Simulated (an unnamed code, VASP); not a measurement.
# Two plane-wave programs on HfSn2Se6

File INCAR:

```
  PREC = Accurate
  ENCUT = 520
  EDIFF = 1E-7
  ISMEAR = 0
  SIGMA = 0.1
  LREAL = F
  LASPH = T
  NELM = 80
  ALGO = Normal
  ISIF = 2
  LWAVE = F
  LCHARG = T
  GGA = PE
  LELF = T
  LVHAR = T
  NBANDS = 47
```

Contents of KPOINTS:

```
Automatic mesh
0
Gamma
  4 4 4
```

Contents of POSCAR:

```
HfSn2Se6
1.0
   -3.3434348158      5.7909989727      0.0000000000
   -6.6868696316      0.0000000000      0.0000000000
   -3.3434348158      1.9303329909      7.1845547000
Hf Sn Se
1 2 6
Direct
    0.0000000000      0.0000000000      0.0000000000
    0.3333950000      0.3333950000      0.9998150000
    0.6666050000      0.6666050000      0.0001850000
    0.0733930000      0.4041370000      0.7792170000
    0.4041370000      0.7432530000      0.7792170000
    0.7432530000      0.0733930000      0.7792170000
    0.9266070000      0.5958630000      0.2207830000
    0.2567470000      0.9266070000      0.2207830000
    0.5958630000      0.2567470000      0.2207830000
```

Input for the unnamed code:

```yaml
crystal:
  lattice:
    - [-3.3434348158, 5.7909989727, 0.0]
    - [-6.6868696316, 0.0, 0.0]
    - [-3.3434348158, 1.9303329909, 7.1845547]
  atoms:
    - { symbol: Hf, position: [0.0, 0.0, 0.0] }
    - { symbol: Sn, position: [0.333395, 0.333395, 0.999815] }
    - { symbol: Sn, position: [0.666605, 0.666605, 0.000185] }
    - { symbol: Se, position: [0.073393, 0.404137, 0.779217] }
    - { symbol: Se, position: [0.404137, 0.743253, 0.779217] }
    - { symbol: Se, position: [0.743253, 0.073393, 0.779217] }
    - { symbol: Se, position: [0.926607, 0.595863, 0.220783] }
    - { symbol: Se, position: [0.256747, 0.926607, 0.220783] }
    - { symbol: Se, position: [0.595863, 0.256747, 0.220783] }
basis:
  ecutwfc: 420
kpoints:
  mp_grid: { grid: [4, 4, 4] }
hamiltonian:
  xc: pbe
scf:
  occupations: { method: gaussian, width: 0.1 }
  lower_state_search: "off"
output:
  forces: true
  stress: true
  eigenvalues: true
```

Alike in both runs: task single point; functional PBE; k mesh 4 × 4 × 4; occupations gaussian, width 0.1 eV; no spin polarisation.

```csv
,VASP,unnamed code
version,VASP 6.6.1,unnamed code
potentials or method,"VASP PAW PBE potentials, release 64 (Hf_pv, Sn_d, Se)","scalar-relativistic, plane waves, PAW"
plane-wave cutoff (eV),520,420
valence electrons in the cell,74,150
```

The unnamed code gave:

```
gap on the k mesh at the Fermi level (eV) : 0.34
least direct gap on the mesh (eV)         : 0.55
pressure (GPa)                            : 0.0
rms of the force components (eV/Å)        : 0.003
```

**Question.** What did VASP give for the same quantities?

**Answer.** gap on the k mesh at the Fermi level (eV): 0.34; least direct gap on the mesh (eV): 0.55; pressure (GPa): -0.1; rms of the force components (eV/Å): 0.010.

Atom by atom the forces differ by 0.013 eV/Å (rms over components). VASP's potentials hold 74 valence electrons a cell and the unnamed code's 150, so a difference there can come from the potentials and not from the codes.

Neither program's run includes spin-orbit coupling.

Run times:

|  | unnamed code | VASP |
| --- | --- | --- |
| wall time | 5.4 s | not given |
| run on | 4 threads | 1 core |
| processor | Arm Neoverse V1 | AMD EPYC 9R45 (Zen 5) |
| launch command | `dft run input.yaml --threads 4 --pin off --max-ram 8192MiB --backend cpu --events-out ev --progress --plain --runs-dir out` | `mpirun -np 1 vasp_std > vasp.out` |

Each run was timed once on a shared host, so it is rough. A time includes anything else that the run computed. The unnamed code was a development build.
